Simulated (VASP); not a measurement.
# In6As (Pm-3m) in VASP: single point with PBE

Aim: the single point of In6As with PBE.

All numbers are computed with VASP 6.6.1; they aren't measurements. Logs are shortened: lines on timing, memory, paths and dates and some standing lists are left out, and cuts for length are marked.

### 1 The cell of the first run

The structure is cubic, space group Pm-3m (No. 221). Conventional cell: a = 8.184 Å, b = 8.184 Å, c = 8.184 Å, α = 90.00°, β = 90.00°, γ = 90.00°. Within 3.5 Å of In (site symmetry 4mm) lie 1 As at 2.66 Å and 1 In at 2.86 Å. As (site symmetry m-3m) has 6 In at 2.66 Å within 3.5 Å.

The cell was generated, and may not be a known phase.

### 2 Single point, PBE

Input file INCAR:

```
SYSTEM = In6As
PREC = Accurate
ENCUT = 500
EDIFF = 1E-6
ISMEAR = 0
SIGMA = 0.2
LREAL = .FALSE.
LASPH = .TRUE.
NELM = 120
ALGO = Normal
ISIF = 2
LWAVE = .FALSE.
LCHARG = .TRUE.
GGA = PE
LELF = .TRUE.
LVHAR = .TRUE.
NBANDS = 50
GGA_COMPAT = .FALSE.
```

Input file KPOINTS:

```
Automatic mesh
0
G
  3 3 3
  0 0 0
```

Input file POSCAR:

```
In6As
1.0
    8.1839220326      0.0000000000      0.0000000000
    0.0000000000      8.1839220326      0.0000000000
    0.0000000000      0.0000000000      8.1839220326
In As
6 1
Direct
    0.1747818129      0.5000000000      0.5000000000
    0.8252181871      0.5000000000      0.5000000000
    0.5000000000      0.1747818129      0.5000000000
    0.5000000000      0.8252181871      0.5000000000
    0.5000000000      0.5000000000      0.1747818129
    0.5000000000      0.5000000000      0.8252181871
    0.5000000000      0.5000000000      0.5000000000
```

Potentials or basis: VASP PAW PBE potentials, release 64 (In_d, As).

Run with:

```console
$ cat potpaw_PBE.64/In_d/POTCAR potpaw_PBE.64/As/POTCAR > POTCAR
$ mpirun -np 1 vasp_std > vasp.out
```

OUTCAR:

```text
SYSTEM = In6As
   PREC = Accurate
   ENCUT = 500
   EDIFF = 1E-6
   ISMEAR = 0
   LREAL = .FALSE.
   LASPH = .TRUE.
   NELM = 120
   ISIF = 2
   GGA = PE

 ion  position               nearest neighbor table
   1  0.175  0.500  0.500-   7 2.66   2 2.86   4 3.76   5 3.76   6 3.76   3 3.76
   2  0.825  0.500  0.500-   7 2.66   1 2.86   4 3.76   5 3.76   6 3.76   3 3.76
   3  0.500  0.175  0.500-   7 2.66   4 2.86   1 3.76   5 3.76   6 3.76   2 3.76
   4  0.500  0.825  0.500-   7 2.66   3 2.86   1 3.76   5 3.76   6 3.76   2 3.76
   5  0.500  0.500  0.175-   7 2.66   6 2.86   3 3.76   4 3.76   1 3.76   2 3.76
   6  0.500  0.500  0.825-   7 2.66   5 2.86   3 3.76   4 3.76   1 3.76   2 3.76
   7  0.500  0.500  0.500-   1 2.66   2 2.66   3 2.66   4 2.66   5 2.66   6 2.66

  LATTYP: Found a simple cubic cell.
 ALAT       =     8.1839220326

  Lattice vectors:

 A1 = (   8.1839220326,   0.0000000000,   0.0000000000)
 A2 = (   0.0000000000,   8.1839220326,   0.0000000000)
 A3 = (   0.0000000000,   0.0000000000,   8.1839220326)

Analysis of symmetry for initial positions (statically):
=====================================================================
 Subroutine PRICEL returns:
 Original cell was already a primitive cell.

 Routine SETGRP: Setting up the symmetry group for a
 simple cubic supercell.

 Subroutine GETGRP returns: Found 48 space group operations
 (whereof 48 operations were pure point group operations)
 out of a pool of 48 trial point group operations.

The static configuration has the point symmetry O_h .

Analysis of symmetry for dynamics (positions and initial velocities):
=====================================================================
 Subroutine PRICEL returns:
 Original cell was already a primitive cell.

 Routine SETGRP: Setting up the symmetry group for a
 simple cubic supercell.

 Subroutine GETGRP returns: Found 48 space group operations
 (whereof 48 operations were pure point group operations)
 out of a pool of 48 trial point group operations.

The dynamic configuration has the point symmetry O_h .

 Subroutine INISYM returns: Found 48 space group operations
 (whereof 48 operations are pure point group operations),
 and found     1 'primitive' translations

----------------------------------------------------------------------------------------

                                     Primitive cell

  volume of cell :     548.1311

  direct lattice vectors                    reciprocal lattice vectors
     8.183922033  0.000000000  0.000000000     0.122190802  0.000000000  0.000000000
     0.000000000  8.183922033  0.000000000     0.000000000  0.122190802  0.000000000
     0.000000000  0.000000000  8.183922033     0.000000000  0.000000000  0.122190802

  length of vectors
     8.183922033  8.183922033  8.183922033     0.122190802  0.122190802  0.122190802

  position of ions in fractional coordinates (direct lattice)
     0.174781813  0.500000000  0.500000000
     0.825218187  0.500000000  0.500000000
     0.500000000  0.174781813  0.500000000
     0.500000000  0.825218187  0.500000000
     0.500000000  0.500000000  0.174781813
     0.500000000  0.500000000  0.825218187
     0.500000000  0.500000000  0.500000000

  ion indices of the primitive-cell ions
   primitive index   ion index
                 1           1
                 2           2
                 3           3
                 4           4
                 5           5
                 6           6
                 7           7

----------------------------------------------------------------------------------------

 KPOINTS: Automatic mesh

Automatic generation of k-mesh.
 Grid dimensions read from file:
 generate k-points for:    3    3    3

 Generating k-lattice:

  Cartesian coordinates                     Fractional coordinates (reciprocal lattice)
     0.040730267  0.000000000  0.000000000     0.333333333  0.000000000  0.000000000
     0.000000000  0.040730267  0.000000000     0.000000000  0.333333333  0.000000000
     0.000000000  0.000000000  0.040730267     0.000000000  0.000000000  0.333333333

  Length of vectors
     0.040730267  0.040730267  0.040730267

  Shift w.r.t. Gamma in fractional coordinates (k-lattice)
     0.000000000  0.000000000  0.000000000

 Subroutine IBZKPT returns following result:
 ===========================================

 Found      4 irreducible k-points:

 Following reciprocal coordinates:
            Coordinates               Weight
  0.000000  0.000000  0.000000      1.000000
  0.333333  0.000000  0.000000      6.000000
  0.333333  0.333333  0.000000     12.000000
  0.333333  0.333333  0.333333      8.000000
   k-points           NKPTS =      4   k-points in BZ     NKDIM =      4   number of bands    NBANDS=     50
   number of dos      NEDOS =    301   number of ions     NIONS =      7
   total plane-waves  NPLWV = 216000
   dimension x,y,z NGX =    60 NGY =   60 NGZ =   60
   dimension x,y,z NGXF=   120 NGYF=  120 NGZF=  120
   ions per type =               6   1
   NGX,Y,Z   is equivalent  to a cutoff of  12.19, 12.19, 12.19 a.u.
   NGXF,Y,Z  is equivalent  to a cutoff of  24.38, 24.38, 24.38 a.u.
 SYSTEM =  In6As
   PREC   = accura    normal or accurate (medium, high low for compatibility)
   ISTART =      0    job   : 0-new  1-cont  2-samecut
   ICHARG =      2    charge: 1-file 2-atom 10-const
   ISPIN  =      1    spin polarized calculation?
   LNONCOLLINEAR =      F non collinear calculations
   LSORBIT =      F    spin-orbit coupling
   LASPH  =      T    aspherical Exc in radial PAW
   ENCUT  =  500.0 eV  36.75 Ry    6.06 a.u.  14.92 14.92 14.92*2*pi/ulx,y,z
   NELM   =    120;   NELMIN=  2; NELMDL= -5     # of ELM steps
   EDIFF  = 0.1E-05   stopping-criterion for ELM
   LREAL  =      F    real-space projection
   EDIFFG = 0.1E-04   stopping-criterion for IOM
   NSW    =      0    number of steps for IOM
   IBRION =     -1    ionic relax: 0-MD 1-quasi-New 2-CG
   NFREE  =      0    steps in history (QN), initial steepest desc. (CG)
   ISIF   =      2    stress and relaxation
   ISYM   =      2    0-nonsym 1-usesym 2-fastsym
   POTIM  = 0.5000    time-step for ionic-motion
   TEBEG  =    0.0;   TEEND  =   0.0 temperature during run
   PSTRESS=    0.0 pullay stress
   NELECT =      83.0000    total number of electrons
   NUPDOWN=      -1.0000    fix difference up-down
   EMIN   =  10.00;   EMAX   =-10.00  energy-range for DOS
   EFERMI =   0.00;   METHOD = LEGACY
   ISMEAR =     0;   SIGMA  =   0.20  broadening in eV -4-tet -1-fermi 0-gaus
   EFERMI_NEDOS =   21; number of points for ismear=-14 and -15
   IALGO  =     38    algorithm
   IMIX   =      4    mixing-type and parameters
     AMIX     =   0.40;   BMIX     =  1.00
     AMIX_MAG =   1.60;   BMIX_MAG =  1.00
  volume/ion in A,a.u.               =      78.30       528.42
  Fermi-wavevector in a.u.,A,eV,Ry     =   0.872582  1.648940 10.359457  0.761399
  Thomas-Fermi vector in A             =   1.991851
   LORBIT       =      0    0 simple, 1 ext, 2 COOP (PROOUT), +10 PAW based schemes
   GGA     = PE    functional components
   LHFCALC =     F    Hartree Fock is set to
   AEXX    =    0.0000 exact exchange contribution
   IVDW    =     0    specifies the selected vdW correction
   LEPSILON=     F    determine dielectric tensor
   LRPA    =     F    only Hartree local field effects (RPA)
 non-spin polarized calculation
 Gauss-broadening in eV      SIGMA  =   0.20
  energy-cutoff  :      500.00
  volume of cell :      548.13
 maximum number of plane-waves:     13955
 NGX is ok and might be reduce to    60

 number of electron      82.9999945 magnetization

 Free energy of the ion-electron system (eV)
  ---------------------------------------------------
  ext. energy  EPLUGINS =         0.00000000
  ---------------------------------------------------
  free energy    TOTEN  =       -15.15046282 eV

  energy without entropy =      -15.07264969  energy(sigma->0) =      -15.11155626

 E-fermi :  -0.1675     XC(G=0):  -4.9876

 val. band max:       -0.3249132580   @ k =   0.3333   0.3333   0.0000
 cond. band min:       0.3020673420   @ k =   0.0000   0.0000   0.0000
 fundamental gap:      0.6269806000
 Fermi energy:        -0.1675127413

 k-point     1 :       0.0000    0.0000    0.0000
  band No.  band energies     occupation
      1     -15.5994      2.00000
      2     -15.2318      2.00000
      3     -15.2318      2.00000
      4     -15.0567      2.00000
      5     -15.0567      2.00000
      6     -15.0567      2.00000
[... 42 lines left out ...]
     49       0.8224      0.00000
     50       1.3890      0.00000

 k-point     2 :       0.3333    0.0000    0.0000
  band No.  band energies     occupation
      1     -15.5511      2.00000
      2     -15.2733      2.00000
      3     -15.2318      2.00000
      4     -15.0492      2.00000
      5     -15.0492      2.00000
      6     -15.0465      2.00000
[... 42 lines left out ...]
     49       1.4865      0.00000
     50       2.0174      0.00000

 k-point     3 :       0.3333    0.3333    0.0000
  band No.  band energies     occupation
      1     -15.4948      2.00000
      2     -15.2770      2.00000
      3     -15.2627      2.00000
      4     -15.0684      2.00000
      5     -15.0450      2.00000
      6     -15.0370      2.00000
[... 42 lines left out ...]
     49       2.1082      0.00000
     50       2.1281      0.00000

 k-point     4 :       0.3333    0.3333    0.3333
  band No.  band energies     occupation
      1     -15.4275      2.00000
      2     -15.2760      2.00000
      3     -15.2760      2.00000
      4     -15.0743      2.00000
      5     -15.0662      2.00000
      6     -15.0662      2.00000
[... 42 lines left out ...]
     49       2.2078      0.00000
     50       3.2577      0.00000

------------------------ aborting loop because EDIFF is reached ----------------------------------------

  FORCE on cell =-STRESS in cart. coord.  units (eV):
  Direction    XX          YY          ZZ          XY          YZ          ZX
  --------------------------------------------------------------------------------------
  -------------------------------------------------------------------------------------
  Total        1.1023188      1.1023188      1.1023188     -0.0000000     -0.0000000      0.0000000
  in kB        3.2220579      3.2220579      3.2220579     -0.0000000     -0.0000000      0.0000000
  external PRESSURE =       3.2220579 kB  Pullay stress =       0.0000000 kB

 VOLUME and BASIS-vectors are now :
 -----------------------------------------------------------------------------
  energy-cutoff  :      500.00
  volume of cell :      548.13
      direct lattice vectors                 reciprocal lattice vectors
     8.183922033  0.000000000  0.000000000     0.122190802  0.000000000  0.000000000
     0.000000000  8.183922033  0.000000000     0.000000000  0.122190802  0.000000000
     0.000000000  0.000000000  8.183922033     0.000000000  0.000000000  0.122190802

 POSITION                                       TOTAL-FORCE (eV/Angst)
 -----------------------------------------------------------------------------------
      1.43040      4.09196      4.09196        -0.030751     -0.000000      0.000000
      6.75352      4.09196      4.09196         0.030751     -0.000000     -0.000000
      4.09196      1.43040      4.09196        -0.000000     -0.030751     -0.000000
      4.09196      6.75352      4.09196        -0.000000      0.030751      0.000000
      4.09196      4.09196      1.43040        -0.000000     -0.000000     -0.030751
      4.09196      4.09196      6.75352        -0.000000     -0.000000      0.030751
      4.09196      4.09196      4.09196        -0.000000     -0.000000      0.000000
 -----------------------------------------------------------------------------------
    total drift:                                0.000000     -0.000000      0.000000

  FREE ENERGIE OF THE ION-ELECTRON SYSTEM (eV)
  ---------------------------------------------------
  free  energy   TOTEN  =       -15.1504628227 eV

  energy  without entropy=      -15.0726496945  energy(sigma->0) =      -15.11155626
```

It took 3.3 min on 1 thread of Intel Xeon 8481C, shared host; peak memory 0.49 GiB.

What came out:

* Free energy: -15.1505 eV
* Pressure: 0.3 GPa
* Largest force: 0.031 eV/Å
* Band gap on the k mesh: zero (an odd number of electrons rules out a gap without spin polarisation)

Forces on the atoms (eV/Å):
```
In  -0.031  0.000  0.000
In   0.031  0.000  0.000
In   0.000 -0.031  0.000
In   0.000  0.031  0.000
In   0.000  0.000 -0.031
In   0.000  0.000  0.031
As   0.000  0.000  0.000
```

Levels at points of the mesh, in eV from the Fermi level:
```csv
k point,band 38,band 39,band 40,band 41,band 42,band 43,band 44,band 45
"(0.00, 0.00, 0.00)",0.47,0.47,0.47,0.67,0.67,0.67,0.83,0.83
```

Caveat: spin-orbit coupling is left out, which moves the levels of the heavy elements.

The gap in the log of VASP goes by the Fermi energy; the results here count the filled bands.